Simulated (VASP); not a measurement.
ZnSnN2:

```
Zn Sn N
1.0
     1.61536    0.93263    5.25281
    -1.61536    0.93263    5.25281
     0.00000   -1.86526    5.25281
Zn Sn N
1 1 2
Cartesian
  1.6154 0.9326 5.2528
  0.0000 0.0000 7.8792
  0.0000 0.0000 3.8649
  0.0000 0.0000 11.8935
```

This cell differs from its parent crystal: strain +2.0%.

Base run:

| Item | Value |
| --- | --- |
| Program | VASP 6.6.1 |
| Functional | PBE |
| Potentials or basis | VASP PAW PBE potentials, release 64 (Zn, Sn_d, N) |
| Cutoff | 520 eV |
| k mesh | 10 × 10 × 10 |
| Occupations | fermi-dirac, width 0.02 eV |
| Spin | no spin polarisation |

Its results: band gap on the k mesh 0.28 eV (least direct gap 0.49 eV); pressure -3.1 GPa; largest force 0.173 eV/Å.

**Question.** The run is repeated on the same cell with these changes: functional from PBE to r2SCAN; occupations from fermi-dirac, width 0.02 eV to gaussian, width 0.01 eV. What comes out?

**Answer.** Band gap on the k mesh 0.73 eV (least direct gap 0.95 eV); pressure -9.2 GPa; largest force 0.019 eV/Å.

Caveats: the cell stands under tension; semilocal functionals underestimate gaps, and a narrow one can read as zero; spin-orbit coupling is left out, which moves the levels of the heavy elements; the PAW data sets were made with another functional, which shifts forces and pressure a little (at least some runs).

A k mesh can miss the band edges.

Wall-clock times with 4 atoms in the input: PBE single point, 6.8 min; r2SCAN single point, 27 min. They ran on one MPI rank of Intel Xeon Platinum 8259CL (Skylake/Cascade Lake). Launch command: `mpirun -np 1 vasp_std > vasp.out`. This isn't a like-for-like benchmark. The hosts were shared with other jobs.
